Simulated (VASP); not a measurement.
# Ba (Pm-3m) in VASP: settings compared

Aim: see how the results for Ba move with the level of theory and the settings. Levels: LDA, PBEsol+D3(BJ), BLYP+D3(BJ). Tasks: single point, relaxation of cell and atoms.

Program: VASP 6.6.1. These are calculated values, not measurements. Logs are shortened: lines on timing, memory, paths and dates and some standing lists are left out, and cuts for length are marked.

### 1 The cell of the first run

Symmetry: Pm-3m, No. 221, cubic system. Conventional cell: a = 3.679 Å, b = 3.679 Å, c = 3.679 Å, α = 90.00°, β = 90.00°, γ = 90.00°. Ba (site symmetry m-3m) has 6 Ba at 3.68 Å within 4.8 Å.

### 2 Single point, LDA

File INCAR:

```
  ALGO = Normal
  EDIFF = 1E-6
  ENCUT = 520
  GGA = CA
  ISIF = 2
  ISMEAR = -1
  LASPH = T
  LCHARG = F
  LREAL = F
  LWAVE = F
  NBANDS = 11
  NELM = 60
  PREC = Accurate
  SIGMA = 0.05
```

File KPOINTS:

```
k-points
0
Gamma
  7 7 7
```

File POSCAR:

```
Ba
1.0
    3.6792918530      0.0000000000      0.0000000000
    0.0000000000      3.6792918530      0.0000000000
    0.0000000000      0.0000000000      3.6792918530
Ba
1
Direct
    0.0000000000      0.0000000000      0.0000000000
```

Potentials or basis: VASP PAW LDA potentials, release 64 (Ba_sv).

Started as:

```console
> cat potpaw_LDA.64/Ba_sv/POTCAR > POTCAR
> mpirun -np 1 vasp_std > vasp.out
```

OUTCAR:

```text
EDIFF = 1E-6
   ENCUT = 520
   GGA = CA
   ISIF = 2
   ISMEAR = -1
   LASPH = T
   LREAL = F
   NELM = 60
   PREC = Accurate

 ion  position               nearest neighbor table
   1  0.000  0.000  0.000-

  LATTYP: Found a simple cubic cell.
 ALAT       =     3.6792918530

  Lattice vectors:

 A1 = (   3.6792918530,   0.0000000000,   0.0000000000)
 A2 = (   0.0000000000,   3.6792918530,   0.0000000000)
 A3 = (   0.0000000000,   0.0000000000,   3.6792918530)

Analysis of symmetry for initial positions (statically):
=====================================================================
 Subroutine PRICEL returns:
 Original cell was already a primitive cell.

 Routine SETGRP: Setting up the symmetry group for a
 simple cubic supercell.

 Subroutine GETGRP returns: Found 48 space group operations
 (whereof 48 operations were pure point group operations)
 out of a pool of 48 trial point group operations.

The static configuration has the point symmetry O_h .

Analysis of symmetry for dynamics (positions and initial velocities):
=====================================================================
 Subroutine PRICEL returns:
 Original cell was already a primitive cell.

 Routine SETGRP: Setting up the symmetry group for a
 simple cubic supercell.

 Subroutine GETGRP returns: Found 48 space group operations
 (whereof 48 operations were pure point group operations)
 out of a pool of 48 trial point group operations.

The dynamic configuration has the point symmetry O_h .

 Subroutine INISYM returns: Found 48 space group operations
 (whereof 48 operations are pure point group operations),
 and found     1 'primitive' translations

----------------------------------------------------------------------------------------

                                     Primitive cell

  volume of cell :      49.8073

  direct lattice vectors                    reciprocal lattice vectors
     3.679291853  0.000000000  0.000000000     0.271791432  0.000000000  0.000000000
     0.000000000  3.679291853  0.000000000     0.000000000  0.271791432  0.000000000
     0.000000000  0.000000000  3.679291853     0.000000000  0.000000000  0.271791432

  length of vectors
     3.679291853  3.679291853  3.679291853     0.271791432  0.271791432  0.271791432

  position of ions in fractional coordinates (direct lattice)
     0.000000000  0.000000000  0.000000000

  ion indices of the primitive-cell ions
   primitive index   ion index
                 1           1

----------------------------------------------------------------------------------------

 KPOINTS: k-points

Automatic generation of k-mesh.
 Grid dimensions read from file:
 generate k-points for:    7    7    7

 Generating k-lattice:

  Cartesian coordinates                     Fractional coordinates (reciprocal lattice)
     0.038827347  0.000000000  0.000000000     0.142857143  0.000000000  0.000000000
     0.000000000  0.038827347  0.000000000     0.000000000  0.142857143  0.000000000
     0.000000000  0.000000000  0.038827347     0.000000000  0.000000000  0.142857143

  Length of vectors
     0.038827347  0.038827347  0.038827347

  Shift w.r.t. Gamma in fractional coordinates (k-lattice)
     0.000000000  0.000000000  0.000000000

 Subroutine IBZKPT returns following result:
 ===========================================

 Found     20 irreducible k-points:

 Following reciprocal coordinates:
            Coordinates               Weight
  0.000000  0.000000  0.000000      1.000000
  0.142857  0.000000  0.000000      6.000000
  0.285714  0.000000  0.000000      6.000000
  0.428571  0.000000  0.000000      6.000000
  0.142857  0.142857  0.000000     12.000000
  0.285714  0.142857  0.000000     24.000000
[... 12 lines left out ...]
  0.428571  0.428571  0.285714     24.000000
  0.428571  0.428571  0.428571      8.000000
   k-points           NKPTS =     20   k-points in BZ     NKDIM =     20   number of bands    NBANDS=     11
   number of dos      NEDOS =    301   number of ions     NIONS =      1
   total plane-waves  NPLWV =  21952
   dimension x,y,z NGX =    28 NGY =   28 NGZ =   28
   dimension x,y,z NGXF=    56 NGYF=   56 NGZF=   56
   ions per type =               1
   NGX,Y,Z   is equivalent  to a cutoff of  12.65, 12.65, 12.65 a.u.
   NGXF,Y,Z  is equivalent  to a cutoff of  25.30, 25.30, 25.30 a.u.
 SYSTEM =  unknown system
   PREC   = accura    normal or accurate (medium, high low for compatibility)
   ISTART =      0    job   : 0-new  1-cont  2-samecut
   ICHARG =      2    charge: 1-file 2-atom 10-const
   ISPIN  =      1    spin polarized calculation?
   LNONCOLLINEAR =      F non collinear calculations
   LSORBIT =      F    spin-orbit coupling
   LASPH  =      T    aspherical Exc in radial PAW
   ENCUT  =  520.0 eV  38.22 Ry    6.18 a.u.   6.84  6.84  6.84*2*pi/ulx,y,z
   NELM   =     60;   NELMIN=  2; NELMDL= -5     # of ELM steps
   EDIFF  = 0.1E-05   stopping-criterion for ELM
   LREAL  =      F    real-space projection
[... 7 lines left out ...]
   TEBEG  =    0.0;   TEEND  =   0.0 temperature during run
   PSTRESS=    0.0 pullay stress
   NELECT =      10.0000    total number of electrons
   NUPDOWN=      -1.0000    fix difference up-down
   EMIN   =  10.00;   EMAX   =-10.00  energy-range for DOS
   EFERMI =   0.00;   METHOD = LEGACY
   ISMEAR =    -1;   SIGMA  =   0.05  broadening in eV -4-tet -1-fermi 0-gaus
   EFERMI_NEDOS =   21; number of points for ismear=-14 and -15
   IALGO  =     38    algorithm
   IMIX   =      4    mixing-type and parameters
     AMIX     =   0.40;   BMIX     =  1.00
     AMIX_MAG =   1.60;   BMIX_MAG =  1.00
  volume/ion in A,a.u.               =      49.81       336.12
  Fermi-wavevector in a.u.,A,eV,Ry     =   0.958614  1.811518 12.502958  0.918941
  Thomas-Fermi vector in A             =   2.087737
   LORBIT       =      0    0 simple, 1 ext, 2 COOP (PROOUT), +10 PAW based schemes
   GGA     = CA    functional components
   LHFCALC =     F    Hartree Fock is set to
   AEXX    =    0.0000 exact exchange contribution
   IVDW    =     0    specifies the selected vdW correction
   LEPSILON=     F    determine dielectric tensor
   LRPA    =     F    only Hartree local field effects (RPA)
 non-spin polarized calculation
  energy-cutoff  :      520.00
  volume of cell :       49.81
 maximum number of plane-waves:      1357
 NGX is ok and might be reduce to    28
   NGX = 13   NGY = 13   NGZ = 13

 number of electron      10.0000000 magnetization

 Free energy of the ion-electron system (eV)
  ---------------------------------------------------
  ext. energy  EPLUGINS =         0.00000000
  ---------------------------------------------------
  free energy    TOTEN  =        -1.96649263 eV

  energy without entropy =       -1.95685663  energy(sigma->0) =       -1.96167463

 E-fermi :   2.1550     XC(G=0):  -8.3998

 val. band max:        2.1236717600   @ k =   0.4286   0.4286   0.4286
 cond. band min:       2.1921465543   @ k =   0.4286   0.1429   0.1429
 fundamental gap:      0.0684747944
 Fermi energy:         2.1549938739

 k-point     1 :       0.0000    0.0000    0.0000
  band No.  band energies     occupation
      1     -26.6719      2.00000
      2     -11.2457      2.00000
      3     -11.2457      2.00000
      4     -11.2457      2.00000
      5      -0.3822      2.00000
      6       1.9968      1.91885
      7       1.9968      1.91885
      8       8.2046      0.00000
      9       8.2046      0.00000
     10       8.2046      0.00000
     11      11.1049      0.00000

 k-point     2 :       0.1429    0.0000    0.0000
  band No.  band energies     occupation
      1     -26.6473      2.00000
      2     -11.5210      2.00000
      3     -11.2220      2.00000
      4     -11.2220      2.00000
      5      -0.0144      2.00000
      6       2.1101      1.42118
      7       2.4758      0.00327
      8       7.2772      0.00000
      9       7.2772      0.00000
     10       8.2687      0.00000
     11       9.8771      0.00000

 k-point     3 :       0.2857    0.0000    0.0000
  band No.  band energies     occupation
      1     -26.5910      2.00000
      2     -12.0791      2.00000
      3     -11.1681      2.00000
      4     -11.1681      2.00000
      5       0.7597      2.00000
      6       2.3926      0.01711
      7       3.5140      0.00000
      8       6.0319      0.00000
      9       6.0319      0.00000
     10       8.4203      0.00000
     11       8.8215      0.00000

 k-point     4 :       0.4286    0.0000    0.0000
  band No.  band energies     occupation
      1     -26.5450      2.00000
      2     -12.4806      2.00000
      3     -11.1240      2.00000
      4     -11.1240      2.00000
      5       1.5117      1.99999
      6       2.6567      0.00009
      7       3.7129      0.00000
      8       5.3195      0.00000
      9       5.3195      0.00000
     10       8.5502      0.00000
     11       9.9229      0.00000

 k-point     5 :       0.1429    0.1429    0.0000
  band No.  band energies     occupation
      1     -26.6228      2.00000
      2     -11.5100      2.00000
      3     -11.4777      2.00000
      4     -11.1987      2.00000
      5       0.3531      2.00000
      6       2.4049      0.01341
      7       2.7569      0.00001
      8       6.2937      0.00000
      9       7.1769      0.00000
     10       7.5942      0.00000
     11      10.6377      0.00000

 k-point     6 :       0.2857    0.1429    0.0000
  band No.  band energies     occupation
      1     -26.5669      2.00000
      2     -12.0466      2.00000
      3     -11.4313      2.00000
      4     -11.1453      2.00000
      5       1.0990      2.00000
      6       2.7252      0.00002
      7       3.5698      0.00000
      8       5.3808      0.00000
      9       6.1200      0.00000
     10       7.6283      0.00000
     11       9.3974      0.00000

 k-point     7 :       0.4286    0.1429    0.0000
  band No.  band energies     occupation
      1     -26.5211      2.00000
      2     -12.4441      2.00000
      3     -11.3811      2.00000
      4     -11.1017      2.00000
      5       1.8638      1.99410
      6       2.8748      0.00000
      7       3.2561      0.00000
      8       5.4237      0.00000
      9       5.6251      0.00000
     10       7.7876      0.00000
     11      10.0432      0.00000

 k-point     8 :       0.2857    0.2857    0.0000
  band No.  band energies     occupation
      1     -26.5118      2.00000
      2     -11.9919      2.00000
      3     -11.9484      2.00000
      4     -11.0934      2.00000
      5       1.5887      1.99998
      6       2.6512      0.00010
      7       4.6452      0.00000
      8       5.0187      0.00000
      9       6.2145      0.00000
     10       6.5798      0.00000
     11       9.7624      0.00000
[... 85 lines left out ...]
 k-point    15 :       0.4286    0.2857    0.1429
  band No.  band energies     occupation
      1     -26.4432      2.00000
      2     -12.3256      2.00000
      3     -11.8778      2.00000
      4     -11.2985      2.00000
      5       1.7438      1.99946
      6       3.2119      0.00000
      7       4.1285      0.00000
      8       4.7013      0.00000
      9       6.1427      0.00000
     10       7.4859      0.00000
     11      10.6034      0.00000

 k-point    16 :       0.4286    0.4286    0.1429
  band No.  band energies     occupation
      1     -26.3990      2.00000
      2     -12.2607      2.00000
      3     -12.2530      2.00000
      4     -11.2521      2.00000
      5       1.1287      2.00000
      6       3.6236      0.00000
      7       4.3306      0.00000
      8       4.4251      0.00000
      9       7.7771      0.00000
     10       7.9084      0.00000
     11      10.2698      0.00000

 k-point    17 :       0.2857    0.2857    0.2857
  band No.  band energies     occupation
      1     -26.4340      2.00000
      2     -11.9053      2.00000
      3     -11.8488      2.00000
      4     -11.8488      2.00000
      5       1.9859      1.93424
      6       3.5407      0.00000
      7       3.5407      0.00000
      8       5.6262      0.00000
      9       5.6262      0.00000
     10       6.1037      0.00000
     11      10.3743      0.00000

 k-point    18 :       0.4286    0.2857    0.2857
  band No.  band energies     occupation
      1     -26.3898      2.00000
      2     -12.2466      2.00000
      3     -11.8257      2.00000
      4     -11.7918      2.00000
      5       1.8709      1.99320
      6       2.8839      0.00000
      7       3.4301      0.00000
      8       5.6900      0.00000
      9       6.1408      0.00000
     10       8.4189      0.00000
     11       9.4065      0.00000

 k-point    19 :       0.4286    0.4286    0.2857
  band No.  band energies     occupation
      1     -26.3461      2.00000
      2     -12.1846      2.00000
      3     -12.1774      2.00000
      4     -11.7522      2.00000
      5       1.5359      1.99999
      6       2.7998      0.00001
      7       2.8989      0.00000
      8       6.0101      0.00000
      9       8.2492      0.00000
     10       8.5146      0.00000
     11       9.0580      0.00000

 k-point    20 :       0.4286    0.4286    0.4286
  band No.  band energies     occupation
      1     -26.3029      2.00000
      2     -12.1245      2.00000
      3     -12.1150      2.00000
      4     -12.1150      2.00000
      5       1.8900      1.99007
      6       2.1237      1.30336
      7       2.1237      1.30336
      8       6.9832      0.00000
      9       8.7922      0.00000
     10       8.7922      0.00000
     11       9.8036      0.00000

------------------------ aborting loop because EDIFF is reached ----------------------------------------

  FORCE on cell =-STRESS in cart. coord.  units (eV):
  Direction    XX          YY          ZZ          XY          YZ          ZX
  --------------------------------------------------------------------------------------
  -------------------------------------------------------------------------------------
  Total        0.0588049      0.0588049      0.0588049     -0.0000000     -0.0000000      0.0000000
  in kB        1.8916084      1.8916084      1.8916084     -0.0000000     -0.0000000      0.0000000
  external PRESSURE =       1.8916084 kB  Pullay stress =       0.0000000 kB

 VOLUME and BASIS-vectors are now :
 -----------------------------------------------------------------------------
  energy-cutoff  :      520.00
  volume of cell :       49.81
      direct lattice vectors                 reciprocal lattice vectors
     3.679291853  0.000000000  0.000000000     0.271791432  0.000000000  0.000000000
     0.000000000  3.679291853  0.000000000     0.000000000  0.271791432  0.000000000
     0.000000000  0.000000000  3.679291853     0.000000000  0.000000000  0.271791432

 POSITION                                       TOTAL-FORCE (eV/Angst)
 -----------------------------------------------------------------------------------
      0.00000      0.00000      0.00000         0.000000      0.000000      0.000000
 -----------------------------------------------------------------------------------
    total drift:                               -0.000000      0.000000     -0.000000

  FREE ENERGIE OF THE ION-ELECTRON SYSTEM (eV)
  ---------------------------------------------------
  free  energy   TOTEN  =        -1.9664926263 eV

  energy  without entropy=       -1.9568566273  energy(sigma->0) =       -1.96167463
```

Run time: 5.6 s. Hardware: 1 thread of Intel Xeon Platinum 8259CL at 2.50GHz (Skylake/Cascade Lake), shared host; peak memory 0.14 GiB.

Results:

| Property | Result |
| --- | --- |
| Free energy | -1.9665 eV |
| Pressure | 0.2 GPa |
| Band gap on the k mesh | zero (band 5 reaches 2.19 eV, above the bottom of band 6 at 2.00 eV) |

Caveat: spin-orbit coupling is left out, which moves the levels of the heavy elements.

(Continued in part 2 of 3.)
